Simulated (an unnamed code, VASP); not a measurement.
**AlNi in VASP and in the unnamed code**

Contents of INCAR:

```
SYSTEM = AlNi
PREC = Accurate
ENCUT = 520
EDIFF = 1E-6
ISMEAR = 0
SIGMA = 0.15
LREAL = .FALSE.
LASPH = .TRUE.
NELM = 60
ALGO = Fast
ISIF = 2
LWAVE = .FALSE.
LCHARG = .TRUE.
GGA = PE
LELF = .TRUE.
LVHAR = .TRUE.
NBANDS = 14
```

KPOINTS

```
regular mesh
0
G
  16 16 16
  0 0 0
```

The input POSCAR:

```
AlNi
1.0
    2.0426321469     -2.0425983450      0.0000000000
    2.0426321469      2.0425983450      0.0000000000
    0.0000000000      0.0000000000      3.1325000000
Al Ni
1 1
Direct
    0.0000000000      0.0000000000      0.0000000000
    0.5000000000      0.5000000000      0.5000000000
```

Input for the unnamed code:

```yaml
crystal:
  lattice:
    - [2.0426321469, -2.042598345, 0.0]
    - [2.0426321469, 2.042598345, 0.0]
    - [0.0, 0.0, 3.1325]
  atoms:
    - { symbol: Al, position: [0.0, 0.0, 0.0] }
    - { symbol: Ni, position: [0.5, 0.5, 0.5] }
basis:
  ecutwfc: 520.0
kpoints:
  mp_grid: { grid: [16, 16, 16] }
hamiltonian:
  xc: pbe
  pseudopotentials: { kind: paw, paw: { folder: soft_1 } }
scf:
  occupations: { method: gaussian, width: 0.15 }
output:
  forces: true
  stress: true
  eigenvalues: true
```

Alike in both runs: task single point; functional PBE; k mesh 16 × 16 × 16; occupations gaussian, width 0.15 eV; no spin polarisation.

|  | VASP | unnamed code |
| --- | --- | --- |
| version | VASP 6.6.1 | unnamed code |
| potentials or method | VASP PAW PBE potentials, release 64 (Al, Ni) | scalar-relativistic, plane waves, PAW |
| plane-wave cutoff (eV) | 520 | 520 |
| valence electrons in the cell | 13 | 21 |

|  | VASP | unnamed code | unnamed code less VASP |
| --- | --- | --- | --- |
| gap on the k mesh at the Fermi level (eV) | none | none | - |
| pressure (GPa) | -10.2 | -10.1 | +0.08 |
| traceless stress, the component that is largest in VASP (GPa) | -2.45 | -2.37 | +0.075 |

A gap of «none» marks a metal or a gap that the smearing closes. VASP's potentials hold 13 valence electrons a cell and the unnamed code's 21, so a difference there can come from the potentials and not from the codes. The unnamed code's warnings: near symmetry operations not taken.

How long it took:

- unnamed code: 23 s of wall time on 2 threads of an Arm Neoverse N1, started by `dft run input.yaml --threads 2 --pin off --max-ram 4096MiB --backend cpu --events-out ev --progress --plain --runs-dir out`.

Each run was timed once on a host shared with other jobs, which can slow it. A run may also have computed things that aren't shown. The unnamed code was a development build.
